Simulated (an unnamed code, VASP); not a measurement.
Cl: VASP beside the unnamed code

```
CELL_PARAMETERS angstrom
3.65775 0.00000 0.00000
-1.82887 3.16770 0.00000
0.00000 0.00000 2.25840
ATOMIC_POSITIONS crystal
Cl 0.00000 0.00000 0.00000
```

Alike in both runs: task relaxation of cell and atoms; functional PBEsol; k mesh 18 × 18 × 24; occupations gaussian, width 0.1 eV; no spin polarisation.

|  | VASP | unnamed code |
| --- | --- | --- |
| version | VASP 6.6.1 | unnamed code |
| potentials or method | VASP PAW PBE potentials, release 64 (Cl) | scalar-relativistic, plane waves, PAW |
| plane-wave cutoff (eV) | 500 | 420 |
| valence electrons in the cell | 7 | 7 |

```csv
,VASP,unnamed code,unnamed code less VASP
"gap on the k mesh at the Fermi level, each at its own relaxed structure (eV)",none,none,-
relaxed volume (Å³/atom),24.47,24.58,+0.115
relaxed length of the cell vector where the two differ most in proportion (Å),3.513,3.521,+0.0079
```

VASP's potentials were made for PBE, not for PBEsol. A gap of «none» marks a metal or a gap that the smearing closes.
